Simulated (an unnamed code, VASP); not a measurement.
SrMg in VASP and in the unnamed code

Contents of INCAR:

```
SYSTEM = SrMg
PREC     = Accurate       ! precision mode
ENCUT    = 520            ! plane-wave cutoff, eV
EDIFF    = 1E-7           ! SCF threshold, eV
ISMEAR   = -1             ! smearing method
SIGMA    = 0.05           ! smearing width, eV
LREAL    = .False.        ! projectors in reciprocal space
LASPH    = .True.         ! aspherical terms in the spheres
NELM     = 100            ! most SCF steps
ALGO     = Normal         ! electronic algorithm
ISIF     = 2              ! what is computed and relaxed
LWAVE    = .False.        ! write WAVECAR
LCHARG   = .False.        ! write CHGCAR
NBANDS   = 13             ! bands
```

File KPOINTS:

```
regular mesh
0
Gamma
  9 9 9
  0 0 0
```

The input POSCAR:

```
SrMg
1.0
    3.6943461250      0.0000000000      0.0000000000
    0.0000000000      3.6943461250      0.0000000000
    0.0000000000      0.0000000000      3.6943461250
Sr Mg
1 1
Direct
    0.5000000000      0.5000000000      0.5000000000
    0.0000000000      0.0000000000      0.0000000000
```

Input for the unnamed code:

```yaml
crystal:
  lattice:
    - [3.694346125, 0.0, 0.0]
    - [0.0, 3.694346125, 0.0]
    - [0.0, 0.0, 3.694346125]
  atoms:
    - { symbol: Sr, position: [0.5, 0.5, 0.5] }
    - { symbol: Mg, position: [0.0, 0.0, 0.0] }
kpoints:
  mp_grid: { grid: [9, 9, 9] }
  band_path:
    path:
      - [0.0, 0.0, 0.0]
      - [0.0, 0.5, 0.0]
      - [0.5, 0.5, 0.0]
      - [0.0, 0.0, 0.0]
      - [0.5, 0.5, 0.5]
      - [0.0, 0.5, 0.0]
      - [0.5, 0.5, 0.5]
      - [0.5, 0.5, 0.0]
    npoints: 6
scf:
  occupations: { method: fermi_dirac, width: 0.05 }
hamiltonian:
  xc: lda
  pseudopotentials: { kind: all_electron, lapw: { basis_error: 0.001 } }
output:
  forces: true
  stress: true
  eigenvalues: true
  populations: true
```

Change from the starting cell: volume scaled by 0.85, LAPW.

Alike in both runs: task single point; functional LDA; k mesh 9 × 9 × 9; occupations fermi-dirac, width 0.05 eV; no spin polarisation.

|  | VASP | unnamed code |
| --- | --- | --- |
| version | VASP 6.6.1 | unnamed code |
| potentials or method | VASP PAW LDA potentials, release 64 (Sr_sv, Mg), cutoff 520 eV | all-electron LAPW, scalar-relativistic |

```tsv
	VASP	unnamed code	unnamed code less VASP
pressure (GPa)	10.9	10.9	+0.09
```

LDA's correlation is that of Perdew and Zunger in VASP and of Perdew and Wang (1992) in the unnamed code. The unnamed code ran all-electron here, and VASP with PAW potentials.

Cost of the runs:

- unnamed code: 4.8 s of wall time on 1 thread of an Arm Neoverse V2, started by `dft run input.yaml --threads 1 --pin off --max-ram 2048MiB --backend cpu --events-out ev --progress --plain --runs-dir out`.

Each time is that of a single run on a host shared with other jobs, which can slow it. A run may also have computed things that aren't shown. The unnamed code was a development build. These times show the scale of the cost.
